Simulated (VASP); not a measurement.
**Te2Mo: relaxation of cell and atoms with PBE**

Crystal: Te2Mo.

```
Te Mo
1.0
     3.51820    0.00000    0.00000
    -1.75910    3.04685    0.00000
     0.00000    0.00000   13.97360
Te Mo
4 2
Direct
  0.66667 0.33333 0.37900
  0.33333 0.66667 0.87900
  0.66667 0.33333 0.12100
  0.33333 0.66667 0.62100
  0.66667 0.33333 0.75000
  0.33333 0.66667 0.25000
```

```json
{"Program": "VASP 6.6.1", "Task": "relaxation of cell and atoms", "Functional": "PBE", "Potentials or basis": "VASP PAW PBE potentials, release 64 (Te, Mo_sv)", "Cutoff": "600 eV", "k mesh": "9 × 9 × 2", "Occupations": "fermi-dirac, width 0.05 eV", "Spin": "no spin polarisation", "Dipole correction": "no", "Further INCAR settings": "ALGO = Normal; EDIFF = 1e-06; IBRION = 2; EDIFFG = -0.01; NSW = 60; ISIF = 3"}
```

```
Relaxed volume                        : 27.73 Å³/atom
Relaxed cell                          : a = 3.555 Å, b = 3.555 Å, c = 15.199 Å, α = 90.00°, β = 90.00°, γ = 120.00°
Space group after relaxing (to 0.1 Å) : P6_3/mmc (No. 194)
Energy gained by relaxing             : 14.1 meV/atom
Ionic steps                           : 41
Pressure after relaxing               : 0.0 GPa
Band gap on the k mesh                : 1.03 eV
```

Step by step:
| step | energy change (eV) | largest force (eV/Å) | pressure (GPa) | volume (Å³) |
| --- | --- | --- | --- | --- |
| 1 | 0.0000 | 0.1884 | 2.89 | 149.79 |
| 3 | -0.0356 | 0.2241 | 0.12 | 153.64 |
| 5 | -0.0492 | 0.0712 | -0.06 | 156.25 |
| 7 | -0.0703 | 0.0033 | 0.49 | 158.09 |
| 9 | -0.0736 | 0.0763 | 0.99 | 159.52 |
| 11 | -0.0797 | 0.0706 | 0.17 | 162.16 |
| 13 | -0.0808 | 0.0786 | 0.03 | 162.77 |
| 15 | -0.0820 | 0.0147 | -0.20 | 165.26 |
| 17 | -0.0834 | 0.0037 | 0.00 | 164.10 |
| 19 | -0.0834 | 0.0121 | 0.09 | 164.01 |
| 21 | -0.0834 | 0.0030 | 0.04 | 164.06 |
| 23 | -0.0836 | 0.0111 | 0.06 | 164.14 |
| 25 | -0.0837 | 0.0178 | 0.04 | 164.34 |
| 27 | -0.0839 | 0.0271 | -0.05 | 164.87 |
| 29 | -0.0841 | 0.0379 | -0.16 | 165.60 |
| 31 | -0.0842 | 0.0293 | -0.15 | 165.83 |
| 33 | -0.0844 | 0.0065 | -0.06 | 166.73 |
| 35 | -0.0844 | 0.0087 | -0.09 | 166.34 |
| 37 | -0.0844 | 0.0008 | -0.07 | 166.58 |
| 39 | -0.0846 | 0.0077 | 0.02 | 166.41 |
| 41 | -0.0846 | 0.0018 | 0.03 | 166.38 |

Final structure:
```xyz
6
Lattice="3.5553 0.0000 0.0000 -1.7776 3.0790 0.0000 0.0000 0.0000 15.1994" Properties=species:S:1:pos:R:3 pbc="T T T"
Te    1.7776    1.0263    5.6091
Te    0.0000    2.0527   13.2088
Te    1.7776    1.0263    1.9906
Te    0.0000    2.0527    9.5903
Mo    1.7776    1.0263   11.3995
Mo    0.0000    2.0527    3.7998
```

Levels at points of the mesh, in eV from the valence-band top:
```tsv
k point	band 23	band 24	band 25	band 26	band 27	band 28	band 29	band 30
(0.00, 0.00, 0.00)	-0.91	-0.87	-0.78	-0.12	2.97	2.97	3.02	3.02
(0.00, 0.00, 0.50)	-0.92	-0.92	-0.26	-0.26	2.99	2.99	2.99	2.99
```

It took 26 min on 1 thread of Intel(R) Xeon(R) 6975P-C (Granite Rapids) (shared host), peak memory 0.38 GiB.

Caveat: spin-orbit coupling is left out, which moves the levels of the heavy elements; this functional lacks dispersion, which binds layers or chains, so the pressure and a relaxed spacing across them are unreliable. PBE usually gives volumes a little too large and moduli too small.
